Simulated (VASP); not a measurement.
# NaScTe2 (P1) in VASP: relaxation of cell and atoms with PBEsol

Aim: the relaxation of cell and atoms of NaScTe2 with PBEsol.

All numbers are computed with VASP 6.6.1; they aren't measurements. Logs are shortened: lines on timing, memory, paths and dates and some standing lists are left out, and cuts for length are marked.

### 1 The cell of the first run

The typed cell holds 8 atoms: a = 4.248 Å, b = 8.594 Å, c = 5.807 Å, α = 90.43°, β = 89.44°, γ = 91.34°.

### 2 Relaxation of cell and atoms, PBEsol

INCAR

```
ALGO = Normal
EDIFF = 1E-6
EDIFFG = -0.01
ENCUT = 600
GGA = PS
IBRION = 2
ISIF = 3
ISMEAR = -1
LASPH = True
LCHARG = False
LREAL = False
LWAVE = False
NELM = 100
NSW = 100
PREC = Accurate
SIGMA = 0.05
```

KPOINTS

```
k-points
0
Gamma
  4 2 4
```

POSCAR

```
NaScTe2
1.0
    4.2478725808     -0.0497490883      0.0205432177
   -0.0994981765      8.5935864289     -0.0314762723
    0.0283227073     -0.0216979944      5.8073481992
Na Te Sc
2 4 2
Direct
   -0.0032871362     -0.0078305827      0.0540618601
    0.0301414184      0.5476881969      0.0094767052
    0.0234689759      0.0230968095      0.4593384716
    0.4468529649      0.2713942575     -0.0538973543
    0.0417081306      0.5283357318      0.4954992345
    0.4877331056      0.7525197168      0.0194034835
    0.4785890831      0.2525427592      0.4868794859
    0.5082274028      0.7335519564      0.5013018187
```

Potentials or basis: VASP PAW PBE potentials, release 64 (Na_pv, Te, Sc_sv).

Run with:

```console
> cat potpaw_PBE.64/Na_pv/POTCAR potpaw_PBE.64/Te/POTCAR potpaw_PBE.64/Sc_sv/POTCAR > POTCAR
> mpirun -np 1 vasp_std > vasp.out
```

OUTCAR:

```text
EDIFF = 1E-6
   EDIFFG = -0.01
   ENCUT = 600
   GGA = PS
   IBRION = 2
   ISIF = 3
   ISMEAR = -1
   LASPH = True
   LREAL = False
   NELM = 100
   NSW = 100
   PREC = Accurate

 ion  position               nearest neighbor table
   1  0.997  0.992  0.054-   3 2.37   6 2.96   6 2.97   4 3.10
   2  0.030  0.548  0.009-   6 2.59   5 2.83   6 2.93   5 2.99   4 3.01
   3  0.023  0.023  0.459-   1 2.37   7 2.73   7 3.08   8 3.28   8 3.28
   4  0.447  0.271  0.946-   7 2.67   2 3.01   1 3.10   7 3.15
   5  0.042  0.528  0.495-   8 2.62   2 2.83   8 2.90   2 2.99   7 3.04   7 3.33
   6  0.488  0.753  0.019-   2 2.59   8 2.81   2 2.93   1 2.96   1 2.97   8 3.01
   7  0.479  0.253  0.487-   4 2.67   3 2.73   5 3.04   3 3.08   4 3.15   5 3.33
   8  0.508  0.734  0.501-   5 2.62   6 2.81   5 2.90   6 3.01   3 3.28   3 3.28

  LATTYP: Found a triclinic cell.
 ALAT       =     4.2482135608
 B/A-ratio  =     2.8114111166
 C/A-ratio  =     1.3670352763
 COS(alpha) =     0.0015759429
 COS(beta)  =     0.0097559561
 COS(gamma) =     0.6946176778

  Lattice vectors:

 A1 = (   4.2478725808,  -0.0497490883,   0.0205432177)
 A2 = (   8.3962469851,   8.4940882523,   0.0096101631)
 A3 = (   0.0283227073,  -0.0216979944,   5.8073481992)

Analysis of symmetry for initial positions (statically):
=====================================================================
 Subroutine PRICEL returns:
 Original cell was already a primitive cell.

 Routine SETGRP: Setting up the symmetry group for a
 triclinic supercell.

 Subroutine GETGRP returns: Found  1 space group operations
 (whereof  1 operations were pure point group operations)
 out of a pool of  2 trial point group operations.

The static configuration has the point symmetry C_1 .

Analysis of symmetry for dynamics (positions and initial velocities):
=====================================================================
 Subroutine PRICEL returns:
 Original cell was already a primitive cell.

 Routine SETGRP: Setting up the symmetry group for a
 triclinic supercell.

 Subroutine GETGRP returns: Found  1 space group operations
 (whereof  1 operations were pure point group operations)
 out of a pool of  2 trial point group operations.

The dynamic configuration has the point symmetry C_1 .

 Subroutine INISYM returns: Found  1 space group operations
 (whereof  1 operations are pure point group operations),
 and found     1 'primitive' translations

----------------------------------------------------------------------------------------

                                     Primitive cell

  volume of cell :     211.9576

  direct lattice vectors                    reciprocal lattice vectors
     4.247872581 -0.049749088  0.020543218     0.235449339  0.002721908 -0.001138128
    -0.099498176  8.593586429 -0.031476272     0.001360954  0.116383177  0.000428205
     0.028322707 -0.021697994  5.807348199    -0.000825514  0.000621177  0.172201980

  length of vectors
     4.248213561  8.594220055  5.807457799     0.235467823  0.116391922  0.172205079

  position of ions in fractional coordinates (direct lattice)
     0.996712864  0.992169417  0.054061860
     0.030141418  0.547688197  0.009476705
     0.023468976  0.023096809  0.459338472
     0.446852965  0.271394257  0.946102646
     0.041708131  0.528335732  0.495499235
     0.487733106  0.752519717  0.019403483
     0.478589083  0.252542759  0.486879486
     0.508227403  0.733551956  0.501301819

  ion indices of the primitive-cell ions
   primitive index   ion index
                 1           1
                 2           2
                 3           3
                 4           4
                 5           5
                 6           6
                 7           7
                 8           8

----------------------------------------------------------------------------------------

 KPOINTS: k-points

Automatic generation of k-mesh.
 Grid dimensions read from file:
 generate k-points for:    4    2    4

 Generating k-lattice:

  Cartesian coordinates                     Fractional coordinates (reciprocal lattice)
     0.058862335  0.000680477 -0.000284532     0.250000000  0.000000000  0.000000000
     0.000680477  0.058191589  0.000214103    -0.000000000  0.500000000  0.000000000
    -0.000206379  0.000155294  0.043050495     0.000000000  0.000000000  0.250000000

  Length of vectors
     0.058866956  0.058195961  0.043051270

  Shift w.r.t. Gamma in fractional coordinates (k-lattice)
     0.000000000  0.000000000  0.000000000

 Subroutine IBZKPT returns following result:
 ===========================================

 Found     20 irreducible k-points:

 Following reciprocal coordinates:
            Coordinates               Weight
  0.000000  0.000000  0.000000      1.000000
  0.250000  0.000000 -0.000000      2.000000
  0.500000  0.000000 -0.000000      1.000000
 -0.000000  0.500000 -0.000000      1.000000
  0.250000  0.500000 -0.000000      2.000000
  0.500000  0.500000 -0.000000      1.000000
[... 12 lines left out ...]
  0.250000  0.500000  0.500000      2.000000
  0.500000  0.500000  0.500000      1.000000
   k-points           NKPTS =     20   k-points in BZ     NKDIM =     20   number of bands    NBANDS=     36
   number of dos      NEDOS =    301   number of ions     NIONS =      8
   total plane-waves  NPLWV = 120960
   dimension x,y,z NGX =    36 NGY =   70 NGZ =   48
   dimension x,y,z NGXF=    72 NGYF=  140 NGZF=   96
   ions per type =               2   4   2
   NGX,Y,Z   is equivalent  to a cutoff of  14.09, 13.54, 13.74 a.u.
   NGXF,Y,Z  is equivalent  to a cutoff of  28.18, 27.08, 27.48 a.u.
 SYSTEM =  unknown system
   PREC   = accura    normal or accurate (medium, high low for compatibility)
   ISTART =      0    job   : 0-new  1-cont  2-samecut
   ICHARG =      2    charge: 1-file 2-atom 10-const
   ISPIN  =      1    spin polarized calculation?
   LNONCOLLINEAR =      F non collinear calculations
   LSORBIT =      F    spin-orbit coupling
   LASPH  =      T    aspherical Exc in radial PAW
   ENCUT  =  600.0 eV  44.10 Ry    6.64 a.u.   8.48 17.16 11.60*2*pi/ulx,y,z
   NELM   =    100;   NELMIN=  2; NELMDL= -5     # of ELM steps
   EDIFF  = 0.1E-05   stopping-criterion for ELM
   LREAL  =      F    real-space projection
   EDIFFG = -.1E-01   stopping-criterion for IOM
   NSW    =    100    number of steps for IOM
   IBRION =      2    ionic relax: 0-MD 1-quasi-New 2-CG
   NFREE  =      1    steps in history (QN), initial steepest desc. (CG)
   ISIF   =      3    stress and relaxation
   ISYM   =      2    0-nonsym 1-usesym 2-fastsym
   POTIM  = 0.5000    time-step for ionic-motion
   TEBEG  =    0.0;   TEEND  =   0.0 temperature during run
   PSTRESS=    0.0 pullay stress
   NELECT =      60.0000    total number of electrons
   NUPDOWN=      -1.0000    fix difference up-down
   EMIN   =  10.00;   EMAX   =-10.00  energy-range for DOS
   EFERMI =   0.00;   METHOD = LEGACY
   ISMEAR =    -1;   SIGMA  =   0.05  broadening in eV -4-tet -1-fermi 0-gaus
   EFERMI_NEDOS =   21; number of points for ismear=-14 and -15
   IALGO  =     38    algorithm
   IMIX   =      4    mixing-type and parameters
     AMIX     =   0.40;   BMIX     =  1.00
     AMIX_MAG =   1.60;   BMIX_MAG =  1.00
  volume/ion in A,a.u.               =      26.49       178.80
  Fermi-wavevector in a.u.,A,eV,Ry     =   1.074919  2.031302 15.720854  1.155450
  Thomas-Fermi vector in A             =   2.210761
   LORBIT       =      0    0 simple, 1 ext, 2 COOP (PROOUT), +10 PAW based schemes
   GGA     = PS    functional components
   LHFCALC =     F    Hartree Fock is set to
   AEXX    =    0.0000 exact exchange contribution
   IVDW    =     0    specifies the selected vdW correction
   LEPSILON=     F    determine dielectric tensor
   LRPA    =     F    only Hartree local field effects (RPA)
 conjugate gradient relaxation of ions
 non-spin polarized calculation
  energy-cutoff  :      600.00
  volume of cell :      211.96
 maximum number of plane-waves:      7098
 NGX is ok and might be reduce to    36
   NGX = 17   NGY = 35   NGZ = 23

--------------------------------------- Ionic step        1  -------------------------------------------

 number of electron      60.0000003 magnetization

 Free energy of the ion-electron system (eV)
  ---------------------------------------------------
  ext. energy  EPLUGINS =         0.00000000
  ---------------------------------------------------
  free energy    TOTEN  =       -36.21712309 eV

  energy without entropy =      -36.21478590  energy(sigma->0) =      -36.21595449

------------------------ aborting loop because EDIFF is reached ----------------------------------------

  FORCE on cell =-STRESS in cart. coord.  units (eV):
  Direction    XX          YY          ZZ          XY          YZ          ZX
  --------------------------------------------------------------------------------------
  -------------------------------------------------------------------------------------
  Total        4.5747183      3.7409312      9.7427555      4.5110646      1.4375268      0.2379992
  in kB       34.5800841     28.2775260     73.6450378     34.0989289     10.8661984      1.7990252
  external PRESSURE =      45.5008826 kB  Pullay stress =       0.0000000 kB
[... 71 lines left out ...]
--------------------------------------- Ionic step        3  -------------------------------------------

 number of electron      59.9999992 magnetization

 E-fermi :   3.9805     XC(G=0):  -9.0452

 val. band max:        3.8762912884   @ k =  -0.0000   0.5000  -0.0000
 cond. band min:       3.9810681605   @ k =   0.0000   0.0000   0.0000
 fundamental gap:      0.1047768721
 Fermi energy:         3.9804782005

 k-point     1 :       0.0000    0.0000    0.0000
  band No.  band energies     occupation
      1     -46.6665      2.00000
      2     -46.5233      2.00000
      3     -25.3854      2.00000
      4     -25.3639      2.00000
      5     -25.2740      2.00000
      6     -25.2507      2.00000
[... 804 lines left out ...]
  FREE ENERGIE OF THE ION-ELECTRON SYSTEM (eV)
  ---------------------------------------------------
  free  energy   TOTEN  =       -37.3712907420 eV

  energy  without entropy=      -37.3619773296  energy(sigma->0) =      -37.36663404

[... ionic steps 4 to 27 ...]

--------------------------------------- Ionic step       28  -------------------------------------------

 number of electron      60.0000000 magnetization

------------------------ aborting loop because EDIFF is reached ----------------------------------------
[... 79 lines left out ...]
--------------------------------------- Ionic step       30  -------------------------------------------

 number of electron      59.9999999 magnetization

 Free energy of the ion-electron system (eV)
  ---------------------------------------------------
  ext. energy  EPLUGINS =         0.00000000
  ---------------------------------------------------
  free energy    TOTEN  =       -38.04994584 eV

  energy without entropy =      -38.03747702  energy(sigma->0) =      -38.04371143

 E-fermi :   4.6093     XC(G=0):  -9.4636

 val. band max:        4.5335057472   @ k =   0.0000   0.0000   0.5000
 cond. band min:       4.7352744468   @ k =   0.0000   0.0000   0.0000
 fundamental gap:      0.2017686995
 Fermi energy:         4.6093455276

 k-point     1 :       0.0000    0.0000    0.0000
  band No.  band energies     occupation
      1     -45.5466      2.00000
      2     -45.5451      2.00000
      3     -24.2720      2.00000
      4     -24.2564      2.00000
      5     -24.2561      2.00000
      6     -24.2526      2.00000
[... 804 lines left out ...]
  FREE ENERGIE OF THE ION-ELECTRON SYSTEM (eV)
  ---------------------------------------------------
  free  energy   TOTEN  =       -38.0499458410 eV

  energy  without entropy=      -38.0374770231  energy(sigma->0) =      -38.04371143

 reached required accuracy - stopping structural energy minimisation
```

It took 54 min on 1 thread of Intel Xeon Platinum 8259CL at 2.50GHz (Skylake/Cascade Lake), shared host; peak memory 0.48 GiB.

What came out:

```
Free energy                           : -38.0499 eV
Relaxed volume                        : 26.42 Å³/atom
Relaxed cell                          : a = 4.244 Å, b = 8.488 Å, c = 5.867 Å, α = 89.99°, β = 89.98°, γ = 90.02°
Space group after relaxing (to 0.1 Å) : P4/mmm (No. 123)
Energy gained by relaxing             : 229.1 meV/atom
Ionic steps                           : 30
Pressure after relaxing               : 0.0 GPa
Largest force after relaxing          : 0.010 eV/Å
Band gap on the k mesh                : zero (bands 30 and 31 overlap by 0.37 eV)
```

Forces on the atoms (eV/Å):
```
Na   0.000  0.001  0.000
Na  -0.003 -0.004 -0.002
Te   0.001  0.001 -0.004
Te   0.002  0.000 -0.005
Te  -0.001  0.006 -0.001
Te   0.006  0.001  0.004
Sc  -0.005 -0.008  0.000
Sc   0.001  0.003  0.008
```

Step by step:
```
step  energy change (eV)  largest force (eV/Å)  pressure (GPa)  volume (Å³)
   1              0.0000                3.8676            4.55       211.96
   2             -1.1364                0.6378           -3.02       235.62
   3             -1.1542                0.8186           -2.32       232.08
   4             -1.4265                0.7041           -0.80       221.33
   5             -1.5110                0.8929            1.14       211.68
   6             -1.6478                0.6372            0.62       211.57
   7             -1.6951                0.7794            0.40       211.42
   8             -1.7765                0.3448           -0.53       214.19
   9             -1.7844                0.2295           -0.86       215.38
  10             -1.8141                0.1558            0.36       209.96
  11             -1.8144                0.1550            0.24       210.44
  12             -1.8215                0.1216            0.04       211.38
  13             -1.8229                0.1083           -0.08       212.03
  14             -1.8268                0.0795           -0.05       211.77
  15             -1.8281                0.0642           -0.02       211.55
  16             -1.8281                0.0634           -0.04       211.52
  17             -1.8294                0.0463            0.07       211.07
  18             -1.8299                0.0356            0.17       210.67
  19             -1.8307                0.0363            0.07       211.07
  20             -1.8312                0.0377           -0.07       211.68
  21             -1.8315                0.0338           -0.05       211.59
  22             -1.8322                0.0335            0.02       211.33
  23             -1.8322                0.0341            0.03       211.23
  24             -1.8325                0.0241           -0.01       211.40
  25             -1.8326                0.0179           -0.04       211.53
  26             -1.8326                0.0169           -0.05       211.57
  27             -1.8327                0.0138            0.04       211.20
  28             -1.8327                0.0142            0.03       211.24
  29             -1.8328                0.0102            0.00       211.33
  30             -1.8328                0.0096            0.00       211.35
```

Final structure:
```
Na Te Sc
1.0
     4.24371   -0.00133    0.00065
     0.00007    8.48812   -0.00025
     0.00065    0.00071    5.86741
Na Te Sc
2 4 2
Direct
  0.00123 0.01276 0.99736
  0.00138 0.51297 0.99719
  0.00197 0.01249 0.49730
  0.50144 0.26278 0.99678
  0.00209 0.51240 0.49708
  0.50110 0.76274 0.99563
  0.50250 0.26268 0.49618
  0.50172 0.76248 0.49455
```

Levels at points of the mesh, in eV from the Fermi level:
| k point | band 27 | band 28 | band 29 | band 30 | band 31 | band 32 | band 33 | band 34 |
| --- | --- | --- | --- | --- | --- | --- | --- | --- |
| (0.00, 0.00, 0.00) | -0.13 | -0.13 | 0.13 | 0.27 | 0.27 | 0.97 | 1.18 | 1.18 |
| (0.50, 0.00, 0.00) | -1.42 | -1.22 | -1.22 | -0.13 | 0.38 | 0.38 | 1.32 | 1.50 |
| (0.00, 0.50, 0.00) | -0.80 | -0.79 | -0.11 | -0.11 | 0.79 | 0.79 | 1.25 | 1.25 |
| (0.50, 0.50, 0.00) | -1.67 | -1.67 | -1.00 | -1.00 | 0.88 | 0.88 | 1.30 | 1.30 |
| (0.00, 0.00, 0.50) | -0.76 | -0.76 | -0.51 | -0.27 | -0.08 | 0.98 | 1.61 | 1.99 |
| (0.50, 0.00, 0.50) | -2.15 | -1.87 | -0.51 | -0.27 | 1.56 | 1.61 | 1.64 | 1.64 |
| (0.00, 0.50, 0.50) | -0.64 | -0.64 | -0.49 | -0.49 | 0.80 | 0.81 | 1.87 | 1.87 |
| (0.50, 0.50, 0.50) | -1.68 | -1.68 | -0.75 | -0.74 | 1.68 | 1.69 | 1.72 | 1.72 |

Caveat: the k points lie up to 0.37 Å⁻¹ apart in the final cell; semilocal functionals underestimate gaps, and a narrow one can read as zero; the PAW data sets were made with another functional, which shifts forces and pressure a little; spin-orbit coupling is left out, which moves the levels of the heavy elements.

The gap in the log of VASP goes by the Fermi energy; the results here count the filled bands.